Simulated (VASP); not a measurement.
# HoAuCl4 (P6/mmm) in VASP: a series of runs, part 2 of 2

VASP 6.6.1. Earlier steps stand in the parts before.

## 4. Single point, PBE

This run uses another cell than the first one, of 21.98 Å³/atom.

Input file INCAR:

```
SYSTEM = HoAuCl4
PREC     = Accurate       ! precision mode
ENCUT    = 500            ! plane-wave cutoff, eV
EDIFF    = 1E-6           ! SCF threshold, eV
ISMEAR   = 0              ! smearing method
SIGMA    = 0.1            ! smearing width, eV
LREAL    = .FALSE.        ! projectors in reciprocal space
LASPH    = .TRUE.         ! aspherical terms in the spheres
NELM     = 200            ! most SCF steps
ALGO     = Normal         ! electronic algorithm
ISIF     = 2              ! what is computed and relaxed
LWAVE    = .FALSE.        ! write WAVECAR
LCHARG   = .FALSE.        ! write CHGCAR
GGA      = PE             ! functional
NBANDS   = 33             ! bands
GGA_COMPAT= .FALSE.      
LMAXMIX  = 6              ! l up to which the mixer works
```

Input file KPOINTS:

```
regular mesh
0
G
  6 6 4
  0 0 0
```

Input file POSCAR:

```
HoAuCl4
1.0
    4.8461638107      0.0000000000      0.0000000000
   -2.4230819054      4.1969009710      0.0000000000
    0.0000000000      0.0000000000      6.4844853569
Ho Au Cl
1 1 4
Direct
    0.0000000000      0.0000000000      0.5000000000
    0.0000000000      0.0000000000      0.0000000000
    0.3333333333      0.6666666667      0.7330218201
    0.3333333333      0.6666666667      0.2669781799
    0.6666666667      0.3333333333      0.2669781799
    0.6666666667      0.3333333333      0.7330218201
```

The run is started by

```
cat potpaw_PBE.64/Ho_3/POTCAR potpaw_PBE.64/Au/POTCAR potpaw_PBE.64/Cl/POTCAR > POTCAR
mpirun -np 1 vasp_std > vasp.out
```

It took 79 s on 1 thread of Intel Xeon Platinum 8488C (Sapphire Rapids), shared host; peak memory 0.27 GiB.

The run converged. Its results:

```yaml
Free_energy: -18.2761 eV
Pressure: -0.2 GPa
Largest_force: 0.012 eV/Å
Band_gap_on_the_k_mesh: zero (bands 24 and 25 overlap by 0.32 eV)
```

Forces on the atoms (eV/Å):
```
Ho   0.000  0.000  0.000
Au   0.000  0.000  0.000
Cl   0.000  0.000 -0.012
Cl   0.000  0.000  0.012
Cl   0.000  0.000  0.012
Cl   0.000  0.000 -0.012
```

Stress tensor (GPa, compression positive):
```
-0.34  0.00  0.00
 0.00 -0.34  0.00
 0.00  0.00  0.00
```

Levels at points of the mesh, in eV from the Fermi level:
```
           k point  band 20  band 21  band 22  band 23  band 24  band 25  band 26  band 27  band 28  band 29
(0.00, 0.00, 0.00)    -1.77    -1.57    -0.88    -0.88    -0.49    -0.19     3.17     3.17     3.69     3.93
(0.50, 0.00, 0.00)    -1.37    -0.77    -0.73    -0.69    -0.22     0.01     3.27     3.46     3.61     3.79
(0.00, 0.00, 0.50)    -1.91    -1.91    -1.03    -0.86    -0.86     0.67     1.04     3.26     3.26     3.86
(0.50, 0.00, 0.50)    -1.43    -1.24    -1.20    -0.92    -0.09     0.79     1.59     3.30     3.30     3.31
```

Caveat: spin-orbit coupling is left out, which moves the levels of the heavy elements; the 4f electrons are frozen in the core, so they carry no moment and show no levels; the run has no spin polarisation.

## 5. Relaxation of cell and atoms, PBE

Input file INCAR:

```
PREC = Accurate
ENCUT = 500
EDIFF = 1E-7
ISMEAR = 0
SIGMA = 0.1
LREAL = False
LASPH = True
NELM = 200
ALGO = Normal
ISIF = 3
LWAVE = False
LCHARG = False
GGA = PE
IBRION = 2
NSW = 90
EDIFFG = -0.04
GGA_COMPAT = False
NELMIN = 4
LMAXMIX = 6
```

Input file KPOINTS:

```
regular mesh
0
Gamma
  6 6 4
```

Input file POSCAR:

```
HoAuCl4
1.0
    4.8385068432      0.0000000000      0.0000000000
   -2.4192534216      4.1902698426      0.0000000000
    0.0000000000      0.0000000000      6.5285162429
Ho Au Cl
1 1 4
Direct
    0.0000000000      0.0000000000      0.5000000000
    0.0000000000      0.0000000000      0.0000000000
    0.3333333333      0.6666666667      0.7316350395
    0.3333333333      0.6666666667      0.2683649605
    0.6666666667      0.3333333333      0.2683649605
    0.6666666667      0.3333333333      0.7316350395
```

Potentials or basis: VASP PAW PBE potentials, release 64 (Ho_3, Au, Cl), 4f in core.

The run is started by

```
cat potpaw_PBE.64/Ho_3/POTCAR potpaw_PBE.64/Au/POTCAR potpaw_PBE.64/Cl/POTCAR > POTCAR
mpirun -np 1 vasp_std > vasp.out
```

OUTCAR:

```text
PREC = Accurate
   ENCUT = 500
   EDIFF = 1E-7
   ISMEAR = 0
   LREAL = False
   LASPH = True
   NELM = 200
   ISIF = 3
   GGA = PE
   IBRION = 2
   NSW = 90
   EDIFFG = -0.04
   NELMIN = 4

 ion  position               nearest neighbor table
   1  0.000  0.000  0.500-   3 3.18   4 3.18   5 3.18   6 3.18   5 3.18   6 3.18   3 3.18   4 3.18
                             5 3.18   6 3.18   3 3.18   4 3.18   2 3.26   2 3.26
   2  0.000  0.000  0.000-   1 3.26   1 3.26
   3  0.333  0.667  0.732-   1 3.18   1 3.18   1 3.18
   4  0.333  0.667  0.268-   1 3.18   1 3.18   1 3.18
   5  0.667  0.333  0.268-   1 3.18   1 3.18   1 3.18
   6  0.667  0.333  0.732-   1 3.18   1 3.18   1 3.18

  LATTYP: Found a hexagonal cell.
 ALAT       =     4.8385068432
 C/A-ratio  =     1.3492832509

  Lattice vectors:

 A1 = (   4.8385068432,   0.0000000000,   0.0000000000)
 A2 = (  -2.4192534216,   4.1902698426,   0.0000000000)
 A3 = (   0.0000000000,   0.0000000000,   6.5285162429)

Analysis of symmetry for initial positions (statically):
=====================================================================
 Subroutine PRICEL returns:
 Original cell was already a primitive cell.

 Routine SETGRP: Setting up the symmetry group for a
 hexagonal supercell.

 Subroutine GETGRP returns: Found 24 space group operations
 (whereof 24 operations were pure point group operations)
 out of a pool of 24 trial point group operations.

The static configuration has the point symmetry D_6h.

Analysis of symmetry for dynamics (positions and initial velocities):
=====================================================================
 Subroutine PRICEL returns:
 Original cell was already a primitive cell.

 Routine SETGRP: Setting up the symmetry group for a
 hexagonal supercell.

 Subroutine GETGRP returns: Found 24 space group operations
 (whereof 24 operations were pure point group operations)
 out of a pool of 24 trial point group operations.

The dynamic configuration has the point symmetry D_6h.

 Subroutine INISYM returns: Found 24 space group operations
 (whereof 24 operations are pure point group operations),
 and found     1 'primitive' translations

----------------------------------------------------------------------------------------

                                     Primitive cell

  volume of cell :     132.3634

  direct lattice vectors                    reciprocal lattice vectors
     4.838506843  0.000000000  0.000000000     0.206675330  0.119324058  0.000000000
    -2.419253422  4.190269843  0.000000000     0.000000000  0.238648115  0.000000000
     0.000000000  0.000000000  6.528516243     0.000000000  0.000000000  0.153174161

  length of vectors
     4.838506843  4.838506843  6.528516243     0.238648115  0.238648115  0.153174161
[... 124 lines left out ...]

--------------------------------------- Ionic step        1  -------------------------------------------

 number of electron      47.9999990 magnetization

 Free energy of the ion-electron system (eV)
  ---------------------------------------------------
  ext. energy  EPLUGINS =         0.00000000
  ---------------------------------------------------
  free energy    TOTEN  =       -18.27567732 eV

  energy without entropy =      -18.25505343  energy(sigma->0) =      -18.26536538

------------------------ aborting loop because EDIFF is reached ----------------------------------------

  FORCE on cell =-STRESS in cart. coord.  units (eV):
  Direction    XX          YY          ZZ          XY          YZ          ZX
  --------------------------------------------------------------------------------------
  -------------------------------------------------------------------------------------
  Total       -0.1113351     -0.1113351     -0.4261855     -0.0000000      0.0000000      0.0000000
  in kB       -1.3476426     -1.3476426     -5.1587130     -0.0000000      0.0000000      0.0000000
  external PRESSURE =      -2.6179994 kB  Pullay stress =       0.0000000 kB

 VOLUME and BASIS-vectors are now :
 -----------------------------------------------------------------------------
  energy-cutoff  :      500.00
  volume of cell :      132.36
      direct lattice vectors                 reciprocal lattice vectors
     4.838506843  0.000000000  0.000000000     0.206675330  0.119324058  0.000000000
    -2.419253422  4.190269843  0.000000000     0.000000000  0.238648115  0.000000000
     0.000000000  0.000000000  6.528516243     0.000000000  0.000000000  0.153174161

 POSITION                                       TOTAL-FORCE (eV/Angst)
 -----------------------------------------------------------------------------------
      0.00000      0.00000      3.26426        -0.000000     -0.000000      0.000000
      0.00000      0.00000      0.00000        -0.000000     -0.000000      0.000000
     -0.00000      2.79351      4.77649         0.000000     -0.000000      0.003817
     -0.00000      2.79351      1.75203         0.000000     -0.000000     -0.003817
      2.41925      1.39676      1.75203        -0.000000      0.000000     -0.003817
      2.41925      1.39676      4.77649        -0.000000      0.000000      0.003817
 -----------------------------------------------------------------------------------
    total drift:                                0.000000     -0.000000      0.000000

  FREE ENERGIE OF THE ION-ELECTRON SYSTEM (eV)
  ---------------------------------------------------
  free  energy   TOTEN  =       -18.2756773214 eV

  energy  without entropy=      -18.2550534349  energy(sigma->0) =      -18.26536538

--------------------------------------- Ionic step        2  -------------------------------------------

 number of electron      47.9999990 magnetization

 Free energy of the ion-electron system (eV)
  ---------------------------------------------------
  ext. energy  EPLUGINS =         0.00000000
  ---------------------------------------------------
  free energy    TOTEN  =       -18.27666671 eV

  energy without entropy =      -18.25602839  energy(sigma->0) =      -18.26634755

 E-fermi :   3.6835     XC(G=0):  -9.9737

 val. band max:        3.6458896208   @ k =   0.3333   0.1667   0.0000
 cond. band min:       3.6851450554   @ k =   0.5000   0.0000   0.0000
 fundamental gap:      0.0392554346
 Fermi energy:         3.6834656800

 k-point     1 :       0.0000    0.0000    0.0000
  band No.  band energies     occupation
      1     -21.4598      2.00000
      2     -21.3772      2.00000
      3     -21.3772      2.00000
      4     -12.0428      2.00000
      5     -11.3537      2.00000
      6      -9.9005      2.00000
[... 640 lines left out ...]
     27       7.1144      0.00000
     28       7.1172      0.00000

------------------------ aborting loop because EDIFF is reached ----------------------------------------

  FORCE on cell =-STRESS in cart. coord.  units (eV):
  Direction    XX          YY          ZZ          XY          YZ          ZX
  --------------------------------------------------------------------------------------
  -------------------------------------------------------------------------------------
  Total        0.0198978      0.0198978     -0.0917246      0.0000000      0.0000000      0.0000000
  in kB        0.2421117      0.2421117     -1.1160844      0.0000000      0.0000000      0.0000000
  external PRESSURE =      -0.2106203 kB  Pullay stress =       0.0000000 kB

 VOLUME and BASIS-vectors are now :
 -----------------------------------------------------------------------------
  energy-cutoff  :      500.00
  volume of cell :      131.67
      direct lattice vectors                 reciprocal lattice vectors
     4.834175493 -0.000000000  0.000000000     0.206860508  0.119430970  0.000000000
    -2.417087746  4.186518783  0.000000000     0.000000000  0.238861940  0.000000000
     0.000000000  0.000000000  6.506144848    -0.000000000 -0.000000000  0.153700851

 POSITION                                       TOTAL-FORCE (eV/Angst)
 -----------------------------------------------------------------------------------
      2.41709      4.18652      3.25307        -0.000000      0.000000      0.000000
      2.41709      4.18652      0.00000        -0.000000      0.000000      0.000000
     -0.00000      2.79101      4.76031         0.000000      0.000000      0.024073
     -0.00000      2.79101      1.74584         0.000000      0.000000     -0.024073
      2.41709      1.39551      1.74584        -0.000000     -0.000000     -0.024073
      2.41709      1.39551      4.76031        -0.000000     -0.000000      0.024073
 -----------------------------------------------------------------------------------
    total drift:                               -0.000000      0.000000     -0.000000

  FREE ENERGIE OF THE ION-ELECTRON SYSTEM (eV)
  ---------------------------------------------------
  free  energy   TOTEN  =       -18.2766667147 eV

  energy  without entropy=      -18.2560283867  energy(sigma->0) =      -18.26634755

 reached required accuracy - stopping structural energy minimisation
```

Wall time 1.9 min (1 thread of Intel Xeon Platinum 8488C (Sapphire Rapids), shared host); peak memory 0.28 GiB.

Results:

* Free energy: -18.2767 eV
* Relaxed volume: 21.95 Å³/atom
* Relaxed cell: a = 4.834 Å, b = 4.834 Å, c = 6.506 Å, α = 90.00°, β = 90.00°, γ = 120.00°
* Space group after relaxing (to 0.1 Å): P6/mmm (No. 191)
* Energy gained by relaxing: 0.2 meV/atom
* Ionic steps: 2
* Pressure after relaxing: 0.0 GPa
* Largest force after relaxing: 0.024 eV/Å
* Band gap on the k mesh: zero (bands 24 and 25 overlap by 0.35 eV)

Forces in eV/Å, atoms in the order of the input:
```
Ho   0.000  0.000  0.000
Au   0.000  0.000  0.000
Cl   0.000  0.000  0.024
Cl   0.000  0.000 -0.024
Cl   0.000  0.000 -0.024
Cl   0.000  0.000  0.024
```

The path:
```tsv
step	energy change (eV)	largest force (eV/Å)	pressure (GPa)	volume (Å³)
1	0.0000	0.0038	-0.26	132.36
2	-0.0010	0.0241	-0.02	131.67
```

Final structure:
```cif
data_structure
_symmetry_space_group_name_H-M 'P 1'
_symmetry_Int_Tables_number 1
_cell_length_a 4.8342
_cell_length_b 4.8342
_cell_length_c 6.5061
_cell_angle_alpha 90.000
_cell_angle_beta 90.000
_cell_angle_gamma 120.000
_cell_volume 131.67
loop_
_atom_site_label
_atom_site_type_symbol
_atom_site_fract_x
_atom_site_fract_y
_atom_site_fract_z
_atom_site_occupancy
Ho1 Ho 0.00000 0.00000 0.50000 1
Au1 Au 0.00000 0.00000 0.00000 1
Cl1 Cl 0.33333 0.66667 0.73166 1
Cl2 Cl 0.33333 0.66667 0.26834 1
Cl3 Cl 0.66667 0.33333 0.26834 1
Cl4 Cl 0.66667 0.33333 0.73166 1
```

Caveat: spin-orbit coupling is left out, which moves the levels of the heavy elements; the 4f electrons are frozen in the core, so they carry no moment and show no levels; the run has no spin polarisation. Spin polarisation is off, so any magnetic state and its effect on volume and gap are missing.

## 6. Overview

| task | cell | k mesh | gap on the mesh (eV) | pressure (GPa) | largest force (eV/Å) |
| --- | --- | --- | --- | --- | --- |
| single point | a = 4.839, b = 4.839, c = 6.529 Å, angles 90.0, 90.0, 120.0°, 6 atoms, atomic positions A | 6 × 6 × 2 | none | -0.2 | 0.01 |
| single point | a = 5.075, b = 5.075, c = 7.625 Å, angles 90.0, 90.0, 120.0°, 6 atoms, atomic positions B | 6 × 6 × 2 | none | -6.4 | 1.20 |
| single point | a = 4.846, b = 4.846, c = 6.484 Å, angles 90.0, 90.0, 120.0°, 6 atoms, atomic positions C | 6 × 6 × 4 | none | -0.2 | 0.01 |
| relaxation of cell and atoms | relaxed from a = 4.839, b = 4.839, c = 6.529 Å, angles 90.0, 90.0, 120.0°, 6 atoms, atomic positions A | 6 × 6 × 4 | none | 0.0 | 0.02 |

Alike in all rows: level PBE; potentials or basis VASP PAW PBE potentials, release 64 (Ho_3, Au, Cl), 4f in core; no spin polarisation; cutoff (eV) 500; smearing gaussian 0.1 eV.

Caveats: some runs use coarse meshes; spin-orbit coupling is left out, which moves the levels of the heavy elements; the 4f electrons are frozen in the core, so they carry no moment and show no levels; the run has no spin polarisation; forces of over 1 eV/Å act on the atoms, so gaps and moduli don't describe the material at rest (at least some runs).

Absolute energies hang on the potentials; compare differences alone.

The gap in the log of VASP goes by the Fermi energy; the results here count the filled bands.